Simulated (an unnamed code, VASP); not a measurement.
# Two plane-wave programs on Ir8O15

```
Ir O
1.0
    -0.00001    0.00000    6.31199
     4.52544    4.52534   -0.00001
    -4.49278    4.49266    0.00000
Ir O
8 15
Direct
  0.99988 0.00011 0.99972
  0.49924 0.00011 0.99972
  0.01076 0.50011 0.50851
  0.48835 0.50011 0.50852
  0.24956 0.50011 0.96738
  0.74956 0.50011 0.00219
  0.24956 0.00011 0.50109
  0.74956 0.00011 0.50135
  0.00077 0.30808 0.99212
  0.49834 0.30808 0.99212
  0.00235 0.80681 0.50507
  0.49677 0.80681 0.50507
  0.24956 0.50013 0.31324
  0.74955 0.50014 0.31210
  0.24956 0.00014 0.80789
  0.74956 0.00014 0.80900
  0.00077 0.69214 0.99211
  0.49834 0.69214 0.99211
  0.00234 0.19341 0.50502
  0.49677 0.19341 0.50502
  0.74956 0.50007 0.69518
  0.24956 0.00008 0.19193
  0.74956 0.00008 0.19280
```

Alike in both runs: task single point; functional PBE; k mesh 5 × 5 × 5; occupations gaussian, width 0.1 eV; no spin polarisation.

```csv
,VASP,unnamed code
version,VASP 6.6.1,unnamed code
potentials or method,"VASP PAW PBE potentials, release 64 (Ir, O)","scalar-relativistic, plane waves, PAW"
plane-wave cutoff (eV),600,420
valence electrons in the cell,162,226
```

```csv
,VASP,unnamed code,unnamed code less VASP
gap on the k mesh at the Fermi level (eV),none,none,-
pressure (GPa),2.1,0.0,-2.06
"traceless stress, the component that is largest in VASP (GPa)",0.36,0.21,-0.152
rms of the force components (eV/Å),0.038,0.023,-0.0148
```

Atom by atom the forces differ by 0.032 eV/Å (rms over components). A gap of «none» marks a metal or a gap that the smearing closes. The functional is the same, so the differences come from potentials, cutoffs and numerics. VASP's potentials hold 162 valence electrons a cell and the unnamed code's 226, so a difference there can come from the potentials and not from the codes. The unnamed code's warnings: structure snapped to symmetry.

Spin-orbit coupling is off throughout.

Run times:

- unnamed code: 60 s of wall time on 4 threads of an Intel Xeon Platinum 8259CL (Skylake/Cascade Lake), started by `dft run input.yaml --threads 4 --pin off --max-ram 9216MiB --backend cpu --events-out ev --progress --plain --runs-dir out`.

Each run was timed once on a shared host, so it is rough. A run may also have computed things that aren't shown. The unnamed code was a development build.
